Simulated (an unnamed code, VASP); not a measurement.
Two plane-wave programs on Ta3Br2

The input INCAR:

```
SYSTEM = Ta3Br2
PREC = Accurate
ENCUT = 600
EDIFF = 1E-7
ISMEAR = 0
SIGMA = 0.1
LREAL = .False.
LASPH = .True.
NELM = 60
ALGO = Normal
ISIF = 3
LWAVE = .False.
LCHARG = .False.
GGA = PE
IBRION = 2
NSW = 100
EDIFFG = -0.01
```

Contents of KPOINTS:

```
Automatic mesh
0
Gamma
  6 6 6
  0 0 0
```

POSCAR

```
Ta3Br2
1.0
    3.4298850878      1.9802450787      4.9063185240
   -3.4298850878      1.9802450787      4.9063185240
    0.0000000000     -3.9604901575      4.9063185240
Ta Br
6 4
Direct
    0.9896475080      0.5103524920      0.7500000000
    0.7500000000      0.9896475080      0.5103524920
    0.5103524920      0.7500000000      0.9896475080
    0.0103524920      0.4896475080      0.2500000000
    0.2500000000      0.0103524920      0.4896475080
    0.4896475080      0.2500000000      0.0103524920
    0.9018329319      0.9018329319      0.9018329319
    0.5981670681      0.5981670681      0.5981670681
    0.0981670681      0.0981670681      0.0981670681
    0.4018329319      0.4018329319      0.4018329319
```

Input for the unnamed code:

```yaml
crystal:
  lattice:
    - [3.4298850878, 1.9802450787, 4.906318524]
    - [-3.4298850878, 1.9802450787, 4.906318524]
    - [0.0, -3.9604901575, 4.906318524]
  atoms:
    - { symbol: Ta, position: [0.989647508, 0.510352492, 0.75] }
    - { symbol: Ta, position: [0.75, 0.989647508, 0.510352492] }
    - { symbol: Ta, position: [0.510352492, 0.75, 0.989647508] }
    - { symbol: Ta, position: [0.010352492, 0.489647508, 0.25] }
    - { symbol: Ta, position: [0.25, 0.010352492, 0.489647508] }
    - { symbol: Ta, position: [0.489647508, 0.25, 0.010352492] }
    - { symbol: Br, position: [0.9018329319, 0.9018329319, 0.9018329319] }
    - { symbol: Br, position: [0.5981670681, 0.5981670681, 0.5981670681] }
    - { symbol: Br, position: [0.0981670681, 0.0981670681, 0.0981670681] }
    - { symbol: Br, position: [0.4018329319, 0.4018329319, 0.4018329319] }
basis:
  ecutwfc: 420
kpoints:
  mp_grid: { grid: [6, 6, 6] }
hamiltonian:
  xc: pbe
scf:
  occupations: { method: gaussian, width: 0.1 }
output:
  forces: true
  stress: true
  eigenvalues: true
relax:
  adjacent_minimum: "off"
  f_tol: 0.01
  max_steps: 80
  cell: { stress_tol: 0.05 }
```

Alike in both runs: task relaxation of cell and atoms; functional PBE; k mesh 6 × 6 × 6; occupations gaussian, width 0.1 eV; no spin polarisation.

|  | VASP | unnamed code |
| --- | --- | --- |
| version | VASP 6.6.1 | unnamed code |
| potentials or method | VASP PAW PBE potentials, release 64 (Ta_pv, Br) | scalar-relativistic, plane waves, PAW |
| plane-wave cutoff (eV) | 600 | 420 |
| valence electrons in the cell | 94 | 106 |

```csv
,VASP,unnamed code,unnamed code less VASP
"gap on the k mesh at the Fermi level, each at its own relaxed structure (eV)",none,none,-
relaxed volume (Å³/atom),20.10,20.05,-0.053
relaxed length of the cell vector where the two differ most in proportion (Å),6.321,6.314,-0.0076
```

A gap of «none» marks a metal or a gap that the smearing closes. VASP's potentials hold 94 valence electrons a cell and the unnamed code's 106, so a difference there can come from the potentials and not from the codes.

Neither program's run includes spin-orbit coupling.

Run times:

|  | unnamed code | VASP |
| --- | --- | --- |
| wall time | 187 s | not given |
| run on | 1 thread | 1 core |
| processor | Intel Xeon Platinum 8259CL (Skylake/Cascade Lake) | Intel Xeon Platinum 8488C (Sapphire Rapids) |
| launch command | `dft run input.yaml --threads 1 --pin off --max-ram 2560MiB --backend cpu --events-out ev --progress --plain --runs-dir out` | `mpirun -np 1 vasp_std > vasp.out` |

Each time is that of a single run on a shared host, so it is rough. The unnamed code's time covers its whole relaxation, of 6 steps. The unnamed code was a development build. These times show the scale of the cost.
